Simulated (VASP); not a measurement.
Wanted: the native input for a VASP 6.6.1 run.

| Property | Result |
| --- | --- |
| Task | single point |
| Functional | r2SCAN |
| Potentials or basis | VASP PAW PBE potentials, release 64 (Cr_pv) |
| Cutoff | 520 eV |
| k mesh | 22 × 22 × 22 |
| Occupations | gaussian, width 0.05 eV |
| Spin | no spin polarisation |
| Dipole correction | no |
| Further INCAR settings | ALGO = Normal; EDIFF = 1e-06; NBANDS = 12 |

Cr:

```
Cr
1.0
    -1.41468    1.41468    1.41468
     1.41468   -1.41468    1.41468
     1.41468    1.41468   -1.41468
Cr
1
Direct
  0.00000 0.00000 0.00000
```

These files were run (other wordings do the same):

POSCAR

```
Cr
1.0
   -1.4146765739      1.4146765739      1.4146765739
    1.4146765739     -1.4146765739      1.4146765739
    1.4146765739      1.4146765739     -1.4146765739
Cr
1
Direct
    0.0000000000      0.0000000000      0.0000000000
```

INCAR.step1

```
ALGO     = Normal         # electronic algorithm
EDIFF    = 1E-4           # SCF threshold, eV
ENCUT    = 520            # plane-wave cutoff, eV
GGA      = PE             # functional
ISMEAR   = 0              # smearing method
LASPH    = True           # aspherical terms in the spheres
LCHARG   = False          # write CHGCAR
LREAL    = False          # projectors in reciprocal space
LWAVE    = True           # write WAVECAR
NBANDS   = 12             # bands
NELM     = 60             # most SCF steps
PREC     = Accurate       # precision mode
SIGMA    = 0.05           # smearing width, eV
```

INCAR.step2

```
ALGO     = Normal         # electronic algorithm
EDIFF    = 1E-6           # SCF threshold, eV
ENCUT    = 520            # plane-wave cutoff, eV
ISIF     = 2              # what is computed and relaxed
ISMEAR   = 0              # smearing method
ISTART   = 1            
LASPH    = True           # aspherical terms in the spheres
LCHARG   = False          # write CHGCAR
LMIXTAU  = True         
LREAL    = False          # projectors in reciprocal space
LWAVE    = False          # write WAVECAR
METAGGA  = R2SCAN         # meta-GGA
NBANDS   = 12             # bands
NELM     = 60             # most SCF steps
PREC     = Accurate       # precision mode
SIGMA    = 0.05           # smearing width, eV
```

KPOINTS

```
k-points
0
Gamma
  22 22 22
```

Potentials or basis: VASP PAW PBE potentials, release 64 (Cr_pv).

Run with:

```bash
$ cat potpaw_PBE.64/Cr_pv/POTCAR > POTCAR
$ cp INCAR.step1 INCAR
$ mpirun -np 1 vasp_std > vasp.out
$ cp INCAR.step2 INCAR
$ mpirun -np 1 vasp_std > vasp.out
```

Results of the run:

```yaml
Pressure: 0.6 GPa
Band_gap_on_the_k_mesh: zero (bands 6 and 7 overlap by 3.55 eV)
```

Caveat: the PAW data sets were made with another functional, which shifts forces and pressure a little; the run has no spin polarisation.

Run time: 2.4 min on 1 thread of AMD EPYC 7R43 64-Core Processor (Zen 3), on a shared host, peak memory 0.12 GiB.
